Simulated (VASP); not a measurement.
Input of a VASP 6.6.1 run:

Contents of INCAR:

```
ALGO     = Normal         # electronic algorithm
EDIFF    = 1E-7           # SCF threshold, eV
ENCUT    = 520            # plane-wave cutoff, eV
GGA      = PE             # functional
ISIF     = 2              # what is computed and relaxed
ISMEAR   = -1             # smearing method
LASPH    = T              # aspherical terms in the spheres
LCHARG   = T              # write CHGCAR
LELF     = T              # ELF
LREAL    = Auto         
LVHAR    = T            
LWAVE    = F              # write WAVECAR
NBANDS   = 86             # bands
NELM     = 100            # most SCF steps
PREC     = Accurate       # precision mode
SIGMA    = 0.19           # smearing width, eV
```

Contents of KPOINTS:

```
k-points
0
Gamma
  2 2 2
```

File POSCAR:

```
LaTlS2
1.0
    8.5636852803      0.0000000000      0.0000000000
    0.0000000000      8.5636852803      0.0000000000
    0.0000000000      0.0000000000      5.9412961672
Tl S La
4 8 4
Direct
   -0.0021405504      0.0002392661      0.0038883771
    0.0002097228      0.5100098681     -0.0052912696
    0.5133969612     -0.0030664368      0.0010499392
    0.5074485876      0.4913882122     -0.0099732446
   -0.0206915591      0.0031297273      0.5429399426
    0.2497080322      0.2421035958      0.0264812586
   -0.0348058097      0.4857708876      0.5012899401
    0.2275502819      0.7418309749     -0.0126662597
    0.5167132905      0.0307905991      0.5425757123
    0.7459623738      0.2602489381     -0.0455230630
    0.5054898514      0.5003966003      0.4622563701
    0.7307523333      0.7709676131     -0.0021451548
    0.2592103665      0.2403822575      0.4932110633
    0.2502853538      0.7483725511      0.5139928921
    0.7419747214      0.2484701306      0.5033293941
    0.7390069570      0.7567442973      0.5011500717
```

Potentials or basis: VASP PAW PBE potentials, release 64 (Tl_d, S, La).

Launch:

```bash
$ cat potpaw_PBE.64/Tl_d/POTCAR potpaw_PBE.64/S/POTCAR potpaw_PBE.64/La/POTCAR > POTCAR
$ mpirun -np 1 vasp_std > vasp.out
```

(1) What does it give for the pressure?

(2) Estimate the largest force.

(3) What does it give for the band gap on the k mesh?

Answers

(1) 2.2 GPa.

(2) 1.933 eV/Å.

(3) zero (bands 72 and 73 overlap by 0.13 eV).

Caveat: the k points lie up to 0.53 Å⁻¹ apart; spin-orbit coupling is left out, which moves the levels of the heavy elements; forces of over 1 eV/Å act on the atoms, so gaps and moduli don't describe the material at rest.

Cost: the PBE single point behind this (16 atoms in its input) took 14 min of wall time on one MPI rank of Intel Xeon 6975P-C (Granite Rapids). The host was shared with other jobs.
